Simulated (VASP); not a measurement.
# Co14NiW5 in VASP: a series of runs

Runs on Co14NiW5. Level: PBE. Tasks: single point.

Program: VASP 6.6.1. These are calculated values, not measurements. Logs are shortened: lines on timing, memory, paths and dates and some standing lists are left out, and cuts for length are marked.

## Step 1: The cell of the first run

The cell holds a disordered packing, 20 atoms: a = 6.412 Å, b = 6.156 Å, c = 6.644 Å, α = 89.00°, β = 94.63°, γ = 91.19°.

## Step 2: Single point, PBE

INCAR

```
SYSTEM = Co14NiW5
  PREC = Accurate
  ENCUT = 400
  EDIFF = 1E-6
  ISMEAR = -1
  SIGMA = 0.2025
  LREAL = Auto
  LASPH = .True.
  NELM = 120
  ALGO = Normal
  ISIF = 2
  LWAVE = .False.
  LCHARG = .True.
  GGA = PE
  LELF = .True.
  LVHAR = .True.
  NBANDS = 119
  ISYM = -1
  GGA_COMPAT = .False.
```

KPOINTS

```
explicit points
1
Reciprocal
  0.25000000   0.25000000   0.25000000 1
```

POSCAR

```
Co14NiW5
1.0
    6.4067140000     -0.0639040000     -0.2633820000
   -0.0639040000      6.1558140000      0.0545630000
   -0.2633820000      0.0545630000      6.6380590000
Co W Ni
14 5 1
Direct
    0.7337855070      1.0125379444      0.4603224808
    0.5320535240      0.2414509336      0.6444900586
    0.2395107320      0.5387109446      0.8051118754
    0.3132042444      0.3764867439      0.2340896810
    0.4461856196      0.6579480567      0.5162507054
    0.4831419660      0.1006947421      0.2058098143
    0.2744059714      0.7644282626      0.1377753790
   -0.0873566776      0.2034983281      0.8407840823
    0.9744061670      0.5301062069      0.1143309904
    0.6068875988      0.4203953437     -0.0407418436
    0.3270964524     -0.0042864775      0.4733707852
    0.6691220184      0.7547679529      0.1688221348
    0.8023873170      0.5696581841      0.7166382698
    0.3296724453      0.1202704526      0.8805207172
    0.0978510476      0.6570968704      0.4287330119
    0.0932348576      0.8483424725      0.7809250073
    0.6180364396      0.8888981196      0.8129961974
    0.9361611784      1.0440295358      0.1601600136
    0.7205357914      0.4228449868      0.3918045119
    0.1159955069      0.2311532402      0.5218595849
```

Potentials or basis: VASP PAW PBE potentials, release 64 (Co, W_sv, Ni).

On the command line:

```console
$ cat potpaw_PBE.64/Co/POTCAR potpaw_PBE.64/W_sv/POTCAR potpaw_PBE.64/Ni/POTCAR > POTCAR
$ mpirun -np 1 vasp_std > vasp.out
```

OUTCAR:

```text
SYSTEM = Co14NiW5
   PREC = Accurate
   ENCUT = 400
   EDIFF = 1E-6
   ISMEAR = -1
   LREAL = Auto
   LASPH = .True.
   NELM = 120
   ISIF = 2
   GGA = PE
   ISYM = -1

 ion  position               nearest neighbor table
   1  0.734  0.013  0.460-   6 2.30   2 2.36  18 2.47  12 2.53  19 2.56  17 2.61  11 2.62  20 2.78
                             5 2.87   8 2.94  16 3.18  15 3.25
   2  0.532  0.241  0.644-  14 2.22  11 2.25   1 2.36  10 2.39  19 2.39  17 2.48  13 2.66   8 2.69
                            20 2.73   5 2.74   3 2.92   6 3.05   4 3.07
   3  0.240  0.539  0.805-  16 2.14   5 2.51  10 2.60   7 2.62  14 2.68  15 2.68  20 2.75   9 2.77
                            13 2.83   2 2.92   8 2.93   4 3.01  17 3.21
   4  0.313  0.376  0.234-   6 2.06   9 2.45   7 2.47  20 2.52  15 2.65   5 2.65  10 2.73  19 2.75
                            11 2.81  14 2.86   3 3.01   2 3.07  18 3.15
   5  0.446  0.658  0.516-  11 2.24  15 2.26  19 2.50   3 2.51  17 2.61  13 2.61   4 2.65   7 2.74
                             2 2.74  12 2.86   1 2.87  16 3.23
   6  0.483  0.101  0.206-   4 2.06  11 2.19   1 2.30  14 2.30   7 2.47  12 2.49  10 2.69  19 2.73
                            18 2.97   2 3.05  17 3.13
   7  0.274  0.764  0.138-   9 2.38  15 2.39   6 2.47   4 2.47  12 2.52  16 2.60   3 2.62  11 2.66
                             5 2.74  14 2.79  18 2.81  17 3.28
   8  0.913  0.203  0.841-  18 2.32  13 2.48  16 2.55  10 2.58  20 2.58  17 2.68   2 2.69  14 2.72
                             9 2.74   3 2.93   1 2.94
   9  0.974  0.530  0.114-  15 2.32   7 2.38   4 2.45  12 2.47  10 2.58  19 2.62   8 2.74   3 2.77
                            13 2.79  18 3.01  16 3.06  18 3.20
  10  0.607  0.420  0.959-  13 2.29   2 2.39  12 2.51  14 2.57   9 2.58   8 2.58   3 2.60   6 2.69
                             4 2.73  19 2.91  17 3.03
  11  0.327  0.996  0.473-  20 2.05   6 2.19   5 2.24   2 2.25  15 2.53   1 2.62   7 2.66  16 2.76
                             4 2.81  14 2.82  17 2.88  18 3.14
  12  0.669  0.755  0.169-  18 2.45   9 2.47   6 2.49  17 2.49  10 2.51  19 2.51   7 2.52   1 2.53
                             5 2.86  15 3.19
  13  0.802  0.570  0.717-  10 2.29  19 2.37  17 2.44   8 2.48  16 2.52   5 2.61   2 2.66   9 2.79
                             3 2.83  15 2.84
  14  0.330  0.120  0.881-   2 2.22   6 2.30  16 2.30  17 2.43  10 2.57   3 2.68   8 2.72  20 2.73
                             7 2.79  11 2.82   4 2.86  18 3.27
  15  0.098  0.657  0.429-   5 2.26   9 2.32   7 2.39  11 2.53  16 2.64   4 2.65   3 2.68  20 2.69
                            19 2.79  13 2.84  18 3.10  12 3.19   1 3.25
  16  0.093  0.848  0.781-   3 2.14  14 2.30  13 2.52   8 2.55   7 2.60  15 2.64  11 2.76  20 2.90
                            18 3.06   9 3.06  17 3.09   1 3.18   5 3.23  17 3.36
  17  0.618  0.889  0.813-  14 2.43  13 2.44   2 2.48  12 2.49   5 2.61   1 2.61   8 2.68  11 2.88
                            10 3.03  16 3.09  18 3.10   6 3.13   3 3.21   7 3.28  16 3.36
  18  0.936  0.044  0.160-   8 2.32  12 2.45   1 2.47   7 2.81  20 2.83   6 2.97   9 3.01  16 3.06
                            15 3.10  17 3.10  11 3.14   4 3.15   9 3.20  19 3.21  14 3.27
  19  0.721  0.423  0.392-  13 2.37   2 2.39   5 2.50  12 2.51   1 2.56   9 2.62   6 2.73   4 2.75
                            15 2.79  20 2.88  10 2.91  18 3.21
  20  0.116  0.231  0.522-  11 2.05   4 2.52   8 2.58  15 2.69   2 2.73  14 2.73   3 2.75   1 2.78
                            18 2.83  19 2.88  16 2.90

IMPORTANT INFORMATION: All symmetrisations will be switched off!
NOSYMM: (Re-)initialisation of all symmetry stuff for point group C_1.

----------------------------------------------------------------------------------------

                                     Primitive cell

  volume of cell :     261.3240

  direct lattice vectors                    reciprocal lattice vectors
     6.406714000 -0.063904000 -0.263382000     0.156356410  0.001568274  0.006190950
    -0.063904000  6.155814000  0.054563000     0.001568274  0.162475619 -0.001273279
    -0.263382000  0.054563000  6.638059000     0.006190950 -0.001273279  0.150902554

  length of vectors
     6.412444002  6.156387483  6.643506189     0.156486787  0.162488177  0.151034864

  position of ions in fractional coordinates (direct lattice)
     0.733785507  0.012537944  0.460322481
     0.532053524  0.241450934  0.644490059
     0.239510732  0.538710945  0.805111875
     0.313204244  0.376486744  0.234089681
     0.446185620  0.657948057  0.516250705
     0.483141966  0.100694742  0.205809814
[... 12 lines left out ...]
     0.720535791  0.422844987  0.391804512
     0.115995507  0.231153240  0.521859585

  ion indices of the primitive-cell ions
   primitive index   ion index
                 1           1
                 2           2
                 3           3
                 4           4
                 5           5
                 6           6
[... 12 lines left out ...]
                19          19
                20          20

----------------------------------------------------------------------------------------

 KPOINTS: explicit points

Read explicit list of k-points.

 Found      1 k-points:

 Following reciprocal coordinates:
            Coordinates               Weight
  0.250000  0.250000  0.250000      1.000000
   k-points           NKPTS =      1   k-points in BZ     NKDIM =      1   number of bands    NBANDS=    119
   number of dos      NEDOS =    301   number of ions     NIONS =     20
   total plane-waves  NPLWV =  80640
   dimension x,y,z NGX =    42 NGY =   40 NGZ =   48
   dimension x,y,z NGXF=    84 NGYF=   80 NGZF=   96
   ions per type =              14   5   1
   NGX,Y,Z   is equivalent  to a cutoff of  10.89, 10.80, 12.01 a.u.
   NGXF,Y,Z  is equivalent  to a cutoff of  21.78, 21.60, 24.02 a.u.
 SYSTEM =  Co14NiW5
   PREC   = accura    normal or accurate (medium, high low for compatibility)
   ISTART =      0    job   : 0-new  1-cont  2-samecut
   ICHARG =      2    charge: 1-file 2-atom 10-const
   ISPIN  =      1    spin polarized calculation?
   LNONCOLLINEAR =      F non collinear calculations
   LSORBIT =      F    spin-orbit coupling
   LASPH  =      T    aspherical Exc in radial PAW
   ENCUT  =  400.0 eV  29.40 Ry    5.42 a.u.  10.46 10.04 10.83*2*pi/ulx,y,z
   NELM   =    120;   NELMIN=  2; NELMDL= -5     # of ELM steps
   EDIFF  = 0.1E-05   stopping-criterion for ELM
   LREAL  =      T    real-space projection
   EDIFFG = 0.1E-04   stopping-criterion for IOM
   NSW    =      0    number of steps for IOM
   IBRION =     -1    ionic relax: 0-MD 1-quasi-New 2-CG
   NFREE  =      0    steps in history (QN), initial steepest desc. (CG)
   ISIF   =      2    stress and relaxation
   ISYM   =     -1    0-nonsym 1-usesym 2-fastsym
   POTIM  = 0.5000    time-step for ionic-motion
   TEBEG  =    0.0;   TEEND  =   0.0 temperature during run
   PSTRESS=    0.0 pullay stress
   NELECT =     206.0000    total number of electrons
   NUPDOWN=      -1.0000    fix difference up-down
   EMIN   =  10.00;   EMAX   =-10.00  energy-range for DOS
   EFERMI =   0.00;   METHOD = LEGACY
   ISMEAR =    -1;   SIGMA  =   0.20  broadening in eV -4-tet -1-fermi 0-gaus
   EFERMI_NEDOS =   21; number of points for ismear=-14 and -15
   IALGO  =     38    algorithm
   IMIX   =      4    mixing-type and parameters
     AMIX     =   0.40;   BMIX     =  1.00
     AMIX_MAG =   1.60;   BMIX_MAG =  1.00
  volume/ion in A,a.u.               =      13.07        88.18
  Fermi-wavevector in a.u.,A,eV,Ry     =   1.512298  2.857830 31.117155  2.287046
  Thomas-Fermi vector in A             =   2.622241
   LORBIT       =      0    0 simple, 1 ext, 2 COOP (PROOUT), +10 PAW based schemes
   GGA     = PE    functional components
   LHFCALC =     F    Hartree Fock is set to
   AEXX    =    0.0000 exact exchange contribution
   IVDW    =     0    specifies the selected vdW correction
   LEPSILON=     F    determine dielectric tensor
   LRPA    =     F    only Hartree local field effects (RPA)
 non-spin polarized calculation
  energy-cutoff  :      400.00
  volume of cell :      261.32
 maximum number of plane-waves:      4761
 NGX is ok and might be reduce to    42
   NGX = 21   NGY = 21   NGZ = 21

 number of electron     206.0000049 magnetization

 Free energy of the ion-electron system (eV)
  ---------------------------------------------------
  ext. energy  EPLUGINS =         0.00000000
  ---------------------------------------------------
  free energy    TOTEN  =      -160.77911809 eV

  energy without entropy =     -156.37349933  energy(sigma->0) =     -158.57630871

 E-fermi :   9.4916     XC(G=0): -12.9618

 val. band max:        9.4710210981   @ k =   0.2500   0.2500   0.2500
 cond. band min:       9.5007080281   @ k =   0.2500   0.2500   0.2500
 fundamental gap:      0.0296869300
 Fermi energy:         9.4915917178

 k-point     1 :       0.2500    0.2500    0.2500
  band No.  band energies     occupation
      1     -65.0717      2.00000
      2     -64.9091      2.00000
      3     -64.6625      2.00000
      4     -64.6094      2.00000
      5     -64.4315      2.00000
      6     -29.2665      2.00000
[... 107 lines left out ...]
    114      10.3124      0.03414
    115      10.3656      0.02635
 [bands above 115 left out]

------------------------ aborting loop because EDIFF is reached ----------------------------------------

  FORCE on cell =-STRESS in cart. coord.  units (eV):
  Direction    XX          YY          ZZ          XY          YZ          ZX
  --------------------------------------------------------------------------------------
  -------------------------------------------------------------------------------------
  Total      -10.2672564     -2.2932065     -8.3832526     -4.2559610      3.3995339     -4.3402254
  in kB      -62.9485494    -14.0596493    -51.3977222    -26.0932970     20.8425424    -26.6099222
  external PRESSURE =     -42.8019736 kB  Pullay stress =       0.0000000 kB

 VOLUME and BASIS-vectors are now :
 -----------------------------------------------------------------------------
  energy-cutoff  :      400.00
  volume of cell :      261.32
      direct lattice vectors                 reciprocal lattice vectors
     6.406714000 -0.063904000 -0.263382000     0.156356410  0.001568274  0.006190950
    -0.063904000  6.155814000  0.054563000     0.001568274  0.162475619 -0.001273279
    -0.263382000  0.054563000  6.638059000     0.006190950 -0.001273279  0.150902554

 POSITION                                       TOTAL-FORCE (eV/Angst)
 -----------------------------------------------------------------------------------
      4.57911      0.05541      2.86307         0.975557     -1.168041      0.873656
      3.22354      1.48749      4.15120         0.219872      2.011218      0.397867
      1.28800      3.34483      5.31069         1.197113     -2.875758      0.748084
      1.92090      2.31034      1.49195        -0.915424      1.738875     -0.133511
      2.68057      4.04986      3.34529         2.705443     -1.126017      0.267455
      3.03471      0.60021      1.24442         2.314536     -1.141214     -1.626043
[... 12 lines left out ...]
      4.48605      2.57829      2.43412         0.506617     -1.044632     -2.119383
      0.59093      1.44400      3.44620        -2.570881      2.260919      0.973454
 -----------------------------------------------------------------------------------
    total drift:                                0.004122      0.001499      0.004819

  FREE ENERGIE OF THE ION-ELECTRON SYSTEM (eV)
  ---------------------------------------------------
  free  energy   TOTEN  =      -160.7791180882 eV

  energy  without entropy=     -156.3734993340  energy(sigma->0) =     -158.57630871
```

It took 3.4 min on 1 thread of AMD EPYC 7R13, shared host; peak memory 0.25 GiB.

Results:

```yaml
Free_energy: -160.7791 eV
Pressure: -4.3 GPa
Largest_force: 3.559 eV/Å
```

Forces in eV/Å, atoms in the order of the input:
```
Co   0.976 -1.168  0.874
Co   0.220  2.011  0.398
Co   1.197 -2.876  0.748
Co  -0.915  1.739 -0.134
Co   2.705 -1.126  0.267
Co   2.315 -1.141 -1.626
Co   0.858  1.028 -0.673
Co  -0.720  0.403 -0.834
Co  -0.697 -0.901 -2.120
Co  -0.382 -0.434  1.297
Co   0.678 -1.740 -0.473
Co  -0.312  0.168  0.495
Co   0.818  0.165 -0.448
Co  -1.174  0.798  0.927
W   -2.423  0.157  0.141
W   -2.293  2.040  0.628
W   -0.083 -0.092  1.097
W    1.298 -0.249  0.579
W    0.507 -1.045 -2.119
Ni  -2.571  2.261  0.973
```

Stress tensor (GPa, compression positive):
```
-6.29 -2.61 -2.66
-2.61 -1.41  2.08
-2.66  2.08 -5.14
```

Caveat: the atoms stand as in a frame of molecular dynamics; spin-orbit coupling is left out, which moves the levels of the heavy elements; the run has no spin polarisation. Spin polarisation is off, so any magnetic state and its effect on volume and gap are missing.

## Step 3: Single point, PBE

INCAR

```
ALGO = Normal
EDIFF = 1E-6
ENCUT = 400
GGA = PE
GGA_COMPAT = False
ISIF = 2
ISMEAR = -1
ISYM = -1
LASPH = True
LCHARG = False
LREAL = Auto
LWAVE = False
NBANDS = 119
NELM = 120
PREC = Accurate
SIGMA = 0.2025
```

KPOINTS is that of step 2.

POSCAR

```
Co14NiW5
1.0
    6.4067140000     -0.0639040000     -0.2633820000
   -0.0639040000      6.1558140000      0.0545630000
   -0.2633820000      0.0545630000      6.6380590000
Co W Ni
14 5 1
Direct
    0.8295136345      0.9692682599      0.5225356955
    0.5050027315      0.2239319298      0.6283266285
    0.2531549410      0.4774647926      0.7907768737
    0.3111153719      0.3652850986      0.1887981318
    0.4504768613      0.5888603192      0.5647723997
    0.4747799690      0.0834953028      0.1724939088
    0.2486715552      0.7877023102      0.1196634755
   -0.1179949765      0.2333716131      0.8002200330
    0.9416043043      0.4601074218      0.0589515374
    0.5893024824      0.4477766947     -0.0363664097
    0.3557185562     -0.0723570779      0.4399236108
    0.6684586906      0.7611222002      0.2107011818
    0.8119252214      0.5944607492      0.6614091449
    0.2548963742      0.1526038167      0.8842106698
    0.0807581853      0.6193494712      0.4280121173
    0.0881553747      0.8475787739      0.7809174486
    0.6007481724      0.9092846958      0.8422511692
    0.8958499636      1.0594721920      0.1325375044
    0.7117808673      0.3817501065      0.3485511107
    0.1255326878      0.2335641932      0.5424795241
```

Potentials or basis: VASP PAW PBE potentials, release 64 (Co, W_sv, Ni).

On the command line:

```console
$ cat potpaw_PBE.64/Co/POTCAR potpaw_PBE.64/W_sv/POTCAR potpaw_PBE.64/Ni/POTCAR > POTCAR
$ mpirun -np 1 vasp_std > vasp.out
```

It took 3.4 min on 1 thread of AMD EPYC 7R13, shared host; peak memory 0.25 GiB.

The run converged. Its results:

- Free energy: -161.2098 eV
- Pressure: -6.0 GPa
- Largest force: 3.129 eV/Å

Forces on the atoms (eV/Å):
```
Co  -1.225 -0.030 -0.999
Co   0.498 -0.491 -0.009
Co  -1.331  2.378  1.122
Co  -1.446  2.584  1.010
Co   1.272  1.059 -1.213
Co   2.593 -0.504 -0.511
Co   0.026 -1.093 -0.473
Co  -0.981 -0.813 -1.207
Co   1.380  1.967  0.867
Co  -0.184 -0.246 -0.179
Co  -0.503  0.064  1.179
Co  -0.274 -1.106  0.446
Co  -0.701 -0.357  1.500
Co   0.978 -1.104  1.668
W   -0.348  0.968 -2.216
W   -0.971 -0.452  0.235
W   -0.103 -0.622 -0.080
W    1.601 -0.440  0.475
W   -0.015 -1.069 -0.137
Ni  -0.265 -0.694 -1.478
```

Stress tensor (GPa, compression positive):
```
-8.96  3.20  1.97
 3.20 -1.57  0.43
 1.97  0.43 -7.57
```

Levels at points of the mesh, in eV from the Fermi level:
| k point | band 102 | band 103 | band 104 | band 105 | band 106 | band 107 |
| --- | --- | --- | --- | --- | --- | --- |
| (0.25, 0.25, 0.25) | -0.08 | -0.06 | -0.02 | 0.04 | 0.16 | 0.19 |

Caveat: the atoms stand as in a frame of molecular dynamics; spin-orbit coupling is left out, which moves the levels of the heavy elements; the run has no spin polarisation. Spin polarisation is off, so any magnetic state and its effect on volume and gap are missing.
